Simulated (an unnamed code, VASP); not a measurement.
# One calculation of Al, two programs

```
Al
1.0
     0.00000    1.99161    1.99161
     1.99161    0.00000    1.99161
     1.99161    1.99161    0.00000
Al
1
Direct
  0.00000 0.00000 0.00000
```

Alike in both runs: task single point; functional LDA; k mesh 14 × 14 × 14; no spin polarisation.

|  | VASP | unnamed code |
| --- | --- | --- |
| version | VASP 6.6.1 | unnamed code |
| potentials or method | VASP PAW LDA potentials, release 64 (Al), cutoff 520 eV | plane waves (420 eV) with PAW, scalar-relativistic |
| occupations | methfessel-paxton of order 1, width 0.6 eV | cold, width 0.6 eV |
| valence electrons in the cell | 3 | 3 |

|  | VASP | unnamed code | unnamed code less VASP |
| --- | --- | --- | --- |
| pressure (GPa) | 0.0 | 0.0 | -0.02 |

LDA's correlation is that of Perdew and Zunger in VASP and of Perdew and Wang (1992) in the unnamed code.

Time and hardware:

- unnamed code: 0.5 s of wall time on 2 threads of an Arm Neoverse V1, started by `dft run input.yaml --threads 2 --pin off --max-ram 5120MiB --backend cpu --events-out ev --progress --plain --runs-dir out`.

Each run was timed once on a host shared with other jobs, which can slow it. A run may also have computed things that aren't shown. The unnamed code was a development build.
